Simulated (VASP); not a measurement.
# Ta9N8 in VASP: a series of runs

The runs below take Ta9N8 through single point, relaxation of the atoms, with PBEsol.

All numbers are computed with VASP 6.6.1; they aren't measurements. Logs are shortened: lines on timing, memory, paths and dates and some standing lists are left out, and cuts for length are marked.

### Step 1. The cell of the first run

The cell holds a slab with vacuum, 34 atoms: a = 5.005 Å, b = 6.534 Å, c = 25.366 Å, α = 90.00°, β = 90.00°, γ = 90.00°.

### Step 2. Single point, PBEsol

File INCAR:

```
PREC = Accurate
ENCUT = 520
EDIFF = 1E-7
ISMEAR = 0
SIGMA = 0.1
LREAL = Auto
LASPH = True
NELM = 80
ALGO = Normal
ISIF = 2
LWAVE = False
LCHARG = False
LDIPOL = True
IDIPOL = 3
DIPOL = 0.5 0.5 0.500
GGA = PS
NBANDS = 162
LUSENCCL = False
```

File KPOINTS:

```
Automatic mesh
0
Gamma
  7 6 1
```

File POSCAR:

```
Ta9N8
1.0
    5.0047014719      0.0000000000      0.0000000000
    0.0000000000      6.5343660552      0.0000000000
    0.0000000000      0.0000000000     25.3664646619
Ta N
18 16
Direct
    0.5000000000      0.9022316730      0.2956659550
    0.0000000000      0.4022316730      0.2956659550
    0.0000000000      0.8044633459      0.3467494663
    0.5000000000      0.3044633459      0.3467494663
    0.5000000000      0.7066950189      0.3978329775
    0.0000000000      0.2066950189      0.3978329775
    0.0000000000      0.6089266918      0.4489164888
    0.5000000000      0.1089266918      0.4489164888
    0.5000000000      0.5111583648      0.5000000000
    0.0000000000      0.0111583648      0.5000000000
    0.0000000000      0.4133900377      0.5510835112
    0.5000000000      0.9133900377      0.5510835112
    0.5000000000      0.3156217107      0.6021670225
    0.0000000000      0.8156217107      0.6021670225
    0.0000000000      0.2178533836      0.6532505337
    0.5000000000      0.7178533836      0.6532505337
    0.5000000000      0.1200850566      0.7043340450
    0.0000000000      0.6200850566      0.7043340450
    0.1666666667      0.1033475094      0.3212077107
    0.3333333333      0.6033475094      0.3212077107
    0.6666666667      0.0055791824      0.3722912219
    0.8333333333      0.5055791824      0.3722912219
    0.1666666667      0.9078108553      0.4233747331
    0.3333333333      0.4078108553      0.4233747331
    0.6666666667      0.8100425283      0.4744582444
    0.8333333333      0.3100425283      0.4744582444
    0.1666666667      0.7122742012      0.5255417556
    0.3333333333      0.2122742012      0.5255417556
    0.6666666667      0.6145058742      0.5766252669
    0.8333333333      0.1145058742      0.5766252669
    0.1666666667      0.5167375472      0.6277087781
    0.3333333333      0.0167375472      0.6277087781
    0.6666666667      0.4189692201      0.6787922893
    0.8333333333      0.9189692201      0.6787922893
```

Potentials or basis: VASP PAW PBE potentials, release 64 (Ta_pv, N).

On the command line:

```
cat potpaw_PBE.64/Ta_pv/POTCAR potpaw_PBE.64/N/POTCAR > POTCAR
mpirun -np 1 vasp_std > vasp.out
```

OUTCAR:

```text
PREC = Accurate
   ENCUT = 520
   EDIFF = 1E-7
   ISMEAR = 0
   LREAL = Auto
   LASPH = True
   NELM = 80
   ISIF = 2
   GGA = PS

 ion  position               nearest neighbor table
   1  0.500  0.902  0.296-  19 2.22  21 2.22  20 2.22   5 2.89   3 2.89   3 2.89   4 2.93
   2  0.000  0.402  0.296-  20 2.22  22 2.22  19 2.22   6 2.89   4 2.89   4 2.89   3 2.93
   3  0.000  0.804  0.347-  23 2.22  19 2.22  22 2.22  20 2.22  21 2.22   5 2.89   5 2.89   7 2.89
                             1 2.89   1 2.89   6 2.93   2 2.93
   4  0.500  0.304  0.347-  24 2.22  20 2.22  21 2.22  19 2.22  22 2.22   6 2.89   6 2.89   8 2.89
                             2 2.89   2 2.89   5 2.93   1 2.93
   5  0.500  0.707  0.398-  20 2.22  23 2.22  21 2.22  22 2.22  24 2.22  25 2.22   3 2.89   3 2.89
                             9 2.89   1 2.89   7 2.89   7 2.89   4 2.93   8 2.93
   6  0.000  0.207  0.398-  19 2.22  24 2.22  22 2.22  21 2.22  23 2.22  26 2.22   4 2.89   4 2.89
                            10 2.89   2 2.89   8 2.89   8 2.89   3 2.93   7 2.93
   7  0.000  0.609  0.449-  27 2.22  26 2.22  25 2.22  23 2.22  24 2.22  22 2.22  11 2.89   9 2.89
                             9 2.89   3 2.89   5 2.89   5 2.89  10 2.93   6 2.93
   8  0.500  0.109  0.449-  28 2.22  25 2.22  26 2.22  24 2.22  23 2.22  21 2.22  12 2.89  10 2.89
                            10 2.89   4 2.89   6 2.89   6 2.89   9 2.93   5 2.93
   9  0.500  0.511  0.500-  27 2.22  25 2.22  26 2.22  28 2.22  29 2.22  24 2.22   7 2.89   7 2.89
                            11 2.89  11 2.89  13 2.89   5 2.89  12 2.93   8 2.93
  10  0.000  0.011  0.500-  28 2.22  26 2.22  25 2.22  27 2.22  30 2.22  23 2.22   8 2.89   8 2.89
[... 17 lines left out ...]
  21  0.667  0.006  0.372-   4 2.22   5 2.22   3 2.22   6 2.22   1 2.22   8 2.22
  22  0.833  0.506  0.372-   3 2.22   6 2.22   5 2.22   4 2.22   2 2.22   7 2.22
  23  0.167  0.908  0.423-   3 2.22   5 2.22   6 2.22   7 2.22   8 2.22  10 2.22
  24  0.333  0.408  0.423-   4 2.22   6 2.22   5 2.22   8 2.22   7 2.22   9 2.22
  25  0.667  0.810  0.474-  12 2.22   8 2.22   9 2.22   7 2.22  10 2.22   5 2.22
  26  0.833  0.310  0.474-  11 2.22   7 2.22  10 2.22   8 2.22   9 2.22   6 2.22
  27  0.167  0.712  0.526-   7 2.22   9 2.22  11 2.22  12 2.22  10 2.22  14 2.22
  28  0.333  0.212  0.526-   8 2.22  10 2.22  12 2.22  11 2.22   9 2.22  13 2.22
  29  0.667  0.615  0.577-  16 2.22  13 2.22  14 2.22  12 2.22  11 2.22   9 2.22
  30  0.833  0.115  0.577-  15 2.22  14 2.22  13 2.22  11 2.22  12 2.22  10 2.22
  31  0.167  0.517  0.628-  16 2.22  14 2.22  13 2.22  15 2.22  18 2.22  11 2.22
  32  0.333  0.017  0.628-  15 2.22  13 2.22  14 2.22  16 2.22  17 2.22  12 2.22
  33  0.667  0.419  0.679-  13 2.22  16 2.22  15 2.22  17 2.22  18 2.22
  34  0.833  0.919  0.679-  14 2.22  15 2.22  16 2.22  18 2.22  17 2.22

  LATTYP: Found a simple orthorhombic cell.
 ALAT       =     5.0047014719
 B/A-ratio  =     1.3056455199
 C/A-ratio  =     5.0685270249

  Lattice vectors:

 A1 = (   5.0047014719,   0.0000000000,   0.0000000000)
 A2 = (   0.0000000000,   6.5343660552,   0.0000000000)
 A3 = (   0.0000000000,   0.0000000000,  25.3664646619)

Analysis of symmetry for initial positions (statically):
[... 206 lines left out ...]
   LORBIT       =      0    0 simple, 1 ext, 2 COOP (PROOUT), +10 PAW based schemes
   GGA     = PS    functional components
   LHFCALC =     F    Hartree Fock is set to
   AEXX    =    0.0000 exact exchange contribution
   IVDW    =     0    specifies the selected vdW correction
   LEPSILON=     F    determine dielectric tensor
   LRPA    =     F    only Hartree local field effects (RPA)
 non-spin polarized calculation
 Gauss-broadening in eV      SIGMA  =   0.10
  energy-cutoff  :      520.00
  volume of cell :      829.55
 maximum number of plane-waves:     22381
 NGX is ok and might be reduce to    40

 dipolmoment           0.000000      0.000000      0.000000 electrons x Angstroem

 number of electron     277.9999981 magnetization

 dipolmoment           0.000000      0.000000     -0.000001 electrons x Angstroem

 Free energy of the ion-electron system (eV)
  ---------------------------------------------------
  ext. energy  EPLUGINS =         0.00000000
  ---------------------------------------------------
  free energy    TOTEN  =      -383.83855796 eV

  energy without entropy =     -383.75196313  energy(sigma->0) =     -383.79526055

 E-fermi :   1.7237     XC(G=0):  -7.1209

 val. band max:        1.7013421588   @ k =   0.0000   0.0000   0.0000
 cond. band min:       1.7332287794   @ k =   0.2857   0.3333   0.0000
 fundamental gap:      0.0318866205
 Fermi energy:         1.7236707528

 k-point     1 :       0.0000    0.0000    0.0000
  band No.  band energies     occupation
      1     -33.8909      2.00000
      2     -33.8843      2.00000
      3     -33.8715      2.00000
      4     -33.8581      2.00000
      5     -33.8493      2.00000
      6     -33.7518      2.00000
[... 2453 lines left out ...]
    150       2.8120      0.00000
    151       2.8350      0.00000
 [bands above 151 left out]

------------------------ aborting loop because EDIFF is reached ----------------------------------------

 vacuum level on the upper side and lower side of the slab       (xc-potential included)        -0.147        -0.147

  FORCE on cell =-STRESS in cart. coord.  units (eV):
  Direction    XX          YY          ZZ          XY          YZ          ZX
  --------------------------------------------------------------------------------------
  -------------------------------------------------------------------------------------
  Total      -15.9618263    -28.8080751    -14.8839293      0.0000000      0.8777254      0.0000000
  in kB      -30.8284424    -55.6395031    -28.7466075      0.0000000      1.6952263      0.0000000
  external PRESSURE =     -38.4048510 kB  Pullay stress =       0.0000000 kB

 VOLUME and BASIS-vectors are now :
 -----------------------------------------------------------------------------
  energy-cutoff  :      520.00
  volume of cell :      829.55
      direct lattice vectors                 reciprocal lattice vectors
     5.004701472  0.000000000  0.000000000     0.199812118  0.000000000  0.000000000
     0.000000000  6.534366055  0.000000000     0.000000000  0.153037034  0.000000000
     0.000000000  0.000000000 25.366464662     0.000000000  0.000000000  0.039422127

 POSITION                                       TOTAL-FORCE (eV/Angst)
 -----------------------------------------------------------------------------------
      2.50235      5.89551      7.50000        -0.520939     -0.711666      2.562074
      0.00000      2.62833      7.50000         0.520939     -0.711666      2.562074
      0.00000      5.25666      8.79581         0.717815      0.574947     -0.950715
      2.50235      1.98947      8.79581        -0.717815      0.574947     -0.950715
      2.50235      4.61780     10.09162        -0.264366      0.445358     -1.407094
      0.00000      1.35062     10.09162         0.264366      0.445358     -1.407094
[... 26 lines left out ...]
      3.33647      2.73770     17.21856         0.603451     -0.302054      0.252502
      4.17058      6.00488     17.21856        -0.603451     -0.302054      0.252502
 -----------------------------------------------------------------------------------
    total drift:                                0.000000      0.000010     -0.000137

  FREE ENERGIE OF THE ION-ELECTRON SYSTEM (eV)
  ---------------------------------------------------
  free  energy   TOTEN  =      -383.8385579617 eV

  energy  without entropy=     -383.7519631307  energy(sigma->0) =     -383.79526055

 vacuum level on the upper side and lower side of the slab         5.223         5.223
```

stdout:

```text
Offloading initialized ...    1 GPUs detected
 POSCAR found type information on POSCAR TaN
 POSCAR found :  2 types and      34 ions
 scaLAPACK will be used selectively (only on CPU)
 -----------------------------------------------------------------------------
|                                                                             |
|                                                                             |
|     You enforced a specific xc type in the INCAR file but a different       |
|     I HOPE YOU KNOW WHAT YOU ARE DOING!                                     |
|                                                                             |
 -----------------------------------------------------------------------------

 LDA part: xc-table for (Slater+PW92), standard interpolation
 POSCAR, INCAR and KPOINTS ok, starting setup
 FFT: planning ... GRIDC
 FFT: planning ... GRID_SOFT
 FFT: planning ... GRID
 WAVECAR not read
 entering main loop
```

It took 11 min on 1 × NVIDIA H100 80GB with 1 thread of AMD EPYC 7R13 (Zen 3), shared host; peak memory 2.5 GiB.

Results:

```
Free energy            : -383.8386 eV
Largest force          : 2.710 eV/Å
Band gap on the k mesh : zero (bands 139 and 140 overlap by 0.54 eV)
```

Forces in eV/Å, atoms in the order of the input:
```
Ta  -0.521 -0.712  2.562
Ta   0.521 -0.712  2.562
Ta   0.718  0.575 -0.951
Ta  -0.718  0.575 -0.951
Ta  -0.264  0.445 -1.407
Ta   0.264  0.445 -1.407
Ta   0.128 -0.035  0.054
Ta  -0.128 -0.035  0.054
Ta   0.000  0.000  0.000
Ta   0.000  0.000  0.000
Ta  -0.128  0.035 -0.054
Ta   0.128  0.035 -0.054
Ta   0.264 -0.445  1.407
Ta  -0.264 -0.445  1.407
Ta  -0.718 -0.575  0.951
Ta   0.718 -0.575  0.951
Ta   0.521  0.712 -2.562
Ta  -0.521  0.712 -2.562
N    0.603  0.302 -0.253
N   -0.603  0.302 -0.253
N   -0.398 -0.302 -0.556
N    0.398 -0.302 -0.556
N   -0.098 -0.115  0.265
N    0.098 -0.115  0.265
N   -0.022 -0.059  0.094
N    0.022 -0.059  0.094
N   -0.022  0.059 -0.094
N    0.022  0.059 -0.094
N   -0.098  0.115 -0.265
N    0.098  0.115 -0.265
N   -0.398  0.302  0.556
N    0.398  0.302  0.556
N    0.603 -0.302  0.253
N   -0.603 -0.302  0.253
```

Levels at points of the mesh, in eV from the Fermi level:
```tsv
k point	band 136	band 137	band 138	band 139	band 140	band 141	band 142	band 143
(0.00, 0.00, 0.00)	-0.17	-0.07	-0.07	-0.06	-0.02	0.16	0.19	0.37
(0.00, 0.50, 0.00)	-0.21	-0.17	-0.17	0.14	0.14	0.30	0.30	0.54
```

Caveat: the PAW data sets were made with another functional, which shifts forces and pressure a little; spin-orbit coupling is left out, which moves the levels of the heavy elements.

### Step 3. Single point, PBEsol

File INCAR:

```
SYSTEM = Ta9N8
  PREC = Accurate
  ENCUT = 520
  EDIFF = 1E-6
  ISMEAR = 0
  SIGMA = 0.1
  LREAL = Auto
  LASPH = .True.
  NELM = 80
  ALGO = Normal
  ISIF = 2
  LWAVE = .False.
  LCHARG = .True.
  LDIPOL = .True.
  IDIPOL = 3
  DIPOL = 0.5 0.5 0.500
  GGA = PS
  LELF = .True.
  LVHAR = .True.
  LVACPOTAV = .True.
  NBANDS = 162
  LUSENCCL = .False.
```

File KPOINTS:

```
Automatic mesh
0
Gamma
  7 6 1
  0 0 0
```

File POSCAR:

```
Ta9N8
1.0
    5.0047014719      0.0000000000      0.0000000000
    0.0000000000      6.5343660552      0.0000000000
    0.0000000000      0.0000000000     25.3664646619
Ta N
18 16
Direct
    0.4975168059      0.8846471812      0.3027545947
    0.0024831941      0.3846471812      0.3027545947
    0.0050269805      0.8124874901      0.3462262048
    0.4949730195      0.3124874901      0.3462262048
    0.4967130675      0.7110009817      0.3966472302
    0.0032869325      0.2110009817      0.3966472302
   -0.0004765180      0.6092620251      0.4492285181
    0.5004765180      0.1092620251      0.4492285181
    0.5000000016      0.5111583657      0.5000000009
   -0.0000000016      0.0111583657      0.5000000009
    0.0004765224      0.4130547081      0.5507714792
    0.4995234776      0.9130547081      0.5507714792
    0.5032869165      0.3113157541      0.6033527704
   -0.0032869165      0.8113157541      0.6033527704
   -0.0050270092      0.2098292380      0.6537738003
    0.5050270092      0.7098292380      0.6537738003
    0.5024831445      0.1376695082      0.6972454073
   -0.0024831445      0.6376695082      0.6972454073
    0.1865619097      0.1050589539      0.3194629338
    0.3134380903      0.6050589539      0.3194629338
    0.6632202304      0.0084835185      0.3718517428
    0.8367797696      0.5084835185      0.3718517428
    0.1638407506      0.9088191324      0.4240272264
    0.3361592494      0.4088191324      0.4240272264
    0.6669638885      0.8092817555      0.4744228906
    0.8330361115      0.3092817555      0.4744228906
    0.1669638979      0.7130349798      0.5255771074
    0.3330361021      0.2130349798      0.5255771074
    0.6638407471      0.6134976103      0.5759727746
    0.8361592529      0.1134976103      0.5759727746
    0.1632202400      0.5138332247      0.6281482609
    0.3367797600      0.0138332247      0.6281482609
    0.6865618675      0.4172577740      0.6805370575
    0.8134381325      0.9172577740      0.6805370575
```

Potentials or basis: VASP PAW PBE potentials, release 64 (Ta_pv, N).

On the command line:

```
cat potpaw_PBE.64/Ta_pv/POTCAR potpaw_PBE.64/N/POTCAR > POTCAR
mpirun -np 1 vasp_std > vasp.out
```

Run time: 9.9 min. Hardware: 1 × NVIDIA H100 80GB with 1 thread of AMD EPYC 7R13 (Zen 3), shared host; peak memory 2.5 GiB.

It converged, with:

```
Free energy            : -385.5049 eV
Largest force          : 0.067 eV/Å
Band gap on the k mesh : zero (bands 139 and 140 overlap by 0.67 eV)
```

Forces on the atoms (eV/Å):
```
Ta   0.033 -0.008 -0.058
Ta  -0.033 -0.008 -0.058
Ta  -0.022  0.006 -0.022
Ta   0.022  0.006 -0.022
Ta  -0.002 -0.004  0.019
Ta   0.002 -0.004  0.019
Ta  -0.001  0.017 -0.003
Ta   0.001  0.017 -0.003
Ta   0.000  0.000  0.000
Ta   0.000  0.000  0.000
Ta   0.001 -0.017  0.003
Ta  -0.001 -0.017  0.003
Ta   0.002  0.004 -0.019
Ta  -0.002  0.004 -0.019
Ta   0.022 -0.006  0.022
Ta  -0.022 -0.006  0.022
Ta  -0.033  0.008  0.058
Ta   0.033  0.008  0.058
N   -0.016 -0.013 -0.010
N    0.016 -0.013 -0.010
N   -0.007  0.013 -0.008
N    0.007  0.013 -0.008
N   -0.002 -0.004 -0.004
N    0.002 -0.004 -0.004
N   -0.002 -0.003 -0.001
N    0.002 -0.003 -0.001
N   -0.002  0.003  0.001
N    0.002  0.003  0.001
N   -0.002  0.004  0.004
N    0.002  0.004  0.004
N   -0.007 -0.013  0.008
N    0.007 -0.013  0.008
N   -0.016  0.013  0.010
N    0.016  0.013  0.010
```

Levels at points of the mesh, in eV from the Fermi level:
| k point | band 136 | band 137 | band 138 | band 139 | band 140 | band 141 |
| --- | --- | --- | --- | --- | --- | --- |
| (0.00, 0.00, 0.00) | -0.33 | -0.27 | -0.26 | 0.00 | 0.02 | 0.30 |
| (0.00, 0.50, 0.00) | -0.17 | -0.12 | -0.12 | 0.15 | 0.15 | 0.46 |

Caveat: the PAW data sets were made with another functional, which shifts forces and pressure a little; spin-orbit coupling is left out, which moves the levels of the heavy elements.

(Continued in part 2 of 2.)

The gap in the log of VASP goes by the Fermi energy; the results here count the filled bands.